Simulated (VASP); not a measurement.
Here is a VASP 6.6.1 calculation.

Contents of INCAR:

```
  PREC = Accurate
  ENCUT = 520
  EDIFF = 1E-7
  ISMEAR = 0
  SIGMA = 0.1
  LREAL = F
  LASPH = T
  NELM = 80
  ALGO = Fast
  ISIF = 2
  LWAVE = F
  LCHARG = T
  GGA = PE
  LELF = T
  LVHAR = T
  NBANDS = 59
```

KPOINTS

```
Automatic mesh
0
Gamma
  3 3 4
```

POSCAR

```
Ba3OsPd
1.0
    8.8820256867      0.0000000000      0.0000000000
   -4.4410128434      7.6920598818      0.0000000000
    0.0000000000      0.0000000000      4.9237989262
Ba Pd Os
6 2 2
Direct
    0.1986394079      0.3972788157      0.2500000000
    0.8013605921      0.1986394079      0.7500000000
    0.8013605921      0.6027211843      0.7500000000
    0.1986394079      0.8013605921      0.2500000000
    0.6027211843      0.8013605921      0.2500000000
    0.3972788157      0.1986394079      0.7500000000
    0.0000000000      0.0000000000      0.5000000000
    0.0000000000      0.0000000000      0.0000000000
    0.3333333333      0.6666666667      0.7500000000
    0.6666666667      0.3333333333      0.2500000000
```

Potentials or basis: VASP PAW PBE potentials, release 64 (Ba_sv, Pd, Os).

Launch:

```sh
$ cat potpaw_PBE.64/Ba_sv/POTCAR potpaw_PBE.64/Pd/POTCAR potpaw_PBE.64/Os/POTCAR > POTCAR
$ mpirun -np 1 vasp_std > vasp.out
```

Q: What does it give for the band gap on the k mesh?

A: Zero (bands 48 and 49 overlap by 0.84 eV).

Q: Estimate the largest force.

A: 0.142 eV/Å.

Stress tensor (GPa, compression positive):
```
0.83 0.00 0.00
0.00 0.83 0.00
0.00 0.00 0.95
```

Caveat: spin-orbit coupling is left out, which moves the levels of the heavy elements.

Timing: the PBE single point behind this (10 atoms in its input) took 4 min of wall time on one MPI rank of AMD EPYC 9R45 (Zen 5). The host was shared with other jobs.
